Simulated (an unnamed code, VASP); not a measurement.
**Two plane-wave programs on Si**

File INCAR:

```
PREC = Accurate
ENCUT = 520
EDIFF = 1E-7
ISMEAR = 0
SIGMA = 0.05
LREAL = F
LASPH = T
NELM = 100
ALGO = Normal
ISIF = 2
LWAVE = F
LCHARG = T
LELF = T
LVHAR = T
NBANDS = 16
```

KPOINTS

```
regular mesh
0
Gamma
  10 10 6
```

POSCAR

```
Si
1.0
    0.0000000000     -2.7007989451     -2.7007989451
    0.0000000000      2.7007989451     -2.7007989451
    5.6538525117      0.0000000000      0.0000000000
Si
4
Direct
    0.5000000000      0.5000000000     -0.0244372133
    0.0000000000      0.0000000000      0.5244372133
    0.0000000000      0.5000000000      0.2500000000
    0.5000000000      0.0000000000      0.7500000000
```

Input for the unnamed code:

```yaml
crystal:
  lattice:
    - [0.0, -2.7007989451, -2.7007989451]
    - [0.0, 2.7007989451, -2.7007989451]
    - [5.6538525117, 0.0, 0.0]
  atoms:
    - { symbol: Si, position: [0.5, 0.5, -0.0244372133] }
    - { symbol: Si, position: [0.0, 0.0, 0.5244372133] }
    - { symbol: Si, position: [0.0, 0.5, 0.25] }
    - { symbol: Si, position: [0.5, 0.0, 0.75] }
basis:
  ecutwfc: 420
kpoints:
  mp_grid: { grid: [10, 10, 6] }
hamiltonian:
  xc: lda
  pseudopotentials: { kind: paw, paw: { folder: soft_1 } }
scf:
  occupations: { method: gaussian, width: 0.05 }
output:
  forces: true
  stress: true
  eigenvalues: true
  write_density: true
  write_potential: true
  elf: true
  volumetric_format: npy
```

Change from the starting cell: mode 6 frozen in at -0.132 Å, normal strain along x +0.0467.

Alike in both runs: task single point; functional LDA; k mesh 10 × 10 × 6; occupations gaussian, width 0.05 eV; no spin polarisation.

```csv
,VASP,unnamed code
version,VASP 6.6.1,unnamed code
potentials or method,"VASP PAW LDA potentials, release 64 (Si), cutoff 520 eV","scalar-relativistic, plane waves, PAW"
valence electrons in the cell,16,16
```

The unnamed code gave:

* gap on the k mesh at the Fermi level (eV): none
* pressure (GPa): -3.2
* traceless stress, the component that is largest in VASP (GPa): -3.91
* rms of the force components (eV/Å): 0.874

Task: Which values does VASP return?

Result: gap on the k mesh at the Fermi level (eV): none; pressure (GPa): -3.1; traceless stress, the component that is largest in VASP (GPa): -3.91; rms of the force components (eV/Å): 0.875.

LDA's correlation is that of Perdew and Zunger in VASP and of Perdew and Wang (1992) in the unnamed code. Atom by atom the forces differ by 0.000 eV/Å (rms over components). A gap of «none» marks a metal or a gap that the smearing closes.

How long it took:

- unnamed code: 23 s of wall time on 1 thread of an Arm Neoverse N1, started by `dft run input.yaml --threads 1 --pin off --max-ram 2048MiB --backend cpu --events-out ev --progress --plain --runs-dir out`.

Each time is that of a single run on a shared host, so it is rough. A time includes anything else that the run computed. The unnamed code was a development build.
